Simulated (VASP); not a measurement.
A run of VASP 6.6.1 is set up as follows.

INCAR

```
PREC     = Accurate       # precision mode
ENCUT    = 520            # plane-wave cutoff, eV
EDIFF    = 1E-6           # SCF threshold, eV
ISMEAR   = 0              # smearing method
SIGMA    = 0.05           # smearing width, eV
LREAL    = False          # projectors in reciprocal space
LASPH    = True           # aspherical terms in the spheres
NELM     = 60             # most SCF steps
ALGO     = Normal         # electronic algorithm
ISIF     = 2              # what is computed and relaxed
LWAVE    = False          # write WAVECAR
LCHARG   = False          # write CHGCAR
GGA      = PE             # functional
IVDW     = 12             # dispersion correction
NBANDS   = 20             # bands
```

File KPOINTS:

```
Automatic mesh
0
Gamma
  12 12 12
```

POSCAR

```
WS2
1.0
    1.5312500000      0.8840675997      6.3294666667
   -1.5312500000      0.8840675997      6.3294666667
    0.0000000000     -1.7681351994      6.3294666667
W S
1 2
Direct
    0.9993440419      0.9993440419      0.9993440419
    0.7527816504      0.7527816504      0.7527816504
    0.5791743077      0.5791743077      0.5791743077
```

Potentials or basis: VASP PAW PBE potentials, release 64 (W_sv, S).

Command:

```console
$ cat potpaw_PBE.64/W_sv/POTCAR potpaw_PBE.64/S/POTCAR > POTCAR
$ mpirun -np 1 vasp_std > vasp.out
```

**Question.** Predict the dispersion energy per atom.

**Answer.** -0.442 eV.

**Question.** Estimate the pressure.

**Answer.** 1.7 GPa.

Forces in eV/Å, atoms in the order of the input:
```
W    0.000  0.000 -0.002
S    0.000  0.000 -0.722
S    0.000  0.000  0.724
```

Caveat: the stress differs along the axes, from -9 to 7 GPa.

The PBE+D3(BJ) single point behind this (3 atoms in its input) took 4.6 min on one MPI rank of Intel Xeon 6975P-C (Granite Rapids). The host was shared with other jobs, which can slow a run.
